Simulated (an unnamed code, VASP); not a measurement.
**Li2GeN: VASP beside the unnamed code**

```
CELL_PARAMETERS angstrom
1.69494 -5.79735 0.00000
1.69494 5.79735 0.00000
0.00000 0.00000 5.28173
ATOMIC_POSITIONS crystal
Li 0.81838 0.18162 0.98738
Li 0.18162 0.81838 0.48738
Li 0.18162 0.81838 0.01262
Li 0.81838 0.18162 0.51262
Ge 0.53121 0.46879 0.25000
Ge 0.46879 0.53121 0.75000
N 0.68931 0.31069 0.25000
N 0.31069 0.68931 0.75000
```

Alike in both runs: functional PBE; k mesh 10 × 10 × 6; occupations gaussian, width 0.1 eV; no spin polarisation.

The unnamed code relaxed the structure, and its values are those at the end. VASP's run is a single point on that final structure, the one shown.

```csv
,VASP,unnamed code
version,VASP 6.6.1,unnamed code
potentials or method,"VASP PAW PBE potentials, release 64 (Li_sv, Ge_d, N)","scalar-relativistic, plane waves, PAW"
plane-wave cutoff (eV),520,420
valence electrons in the cell,50,50
```

```tsv
	VASP	unnamed code	unnamed code less VASP
gap on the k mesh at the Fermi level (eV)	none	none	-
rms of the force components (eV/Å)	0.014	0.000	-0.0135
```

A gap of «none» marks a metal or a gap that the smearing closes. The functional is the same, so the differences come from potentials, cutoffs and numerics.

Noted on VASP's run: the cutoff is under 1.25 times that of the potentials, so the pressure is a little rough.

How long it took:

- unnamed code: 37 s of wall time on 3 threads of an AMD EPYC 7R32 (Zen 2), started by `dft run input.yaml --threads 3 --pin off --max-ram 7680MiB --backend cpu --events-out ev --progress --plain --runs-dir out`.

Each run was timed once on a shared host, so it is rough. The unnamed code's time covers its whole relaxation, of 6 steps. The unnamed code was a development build.
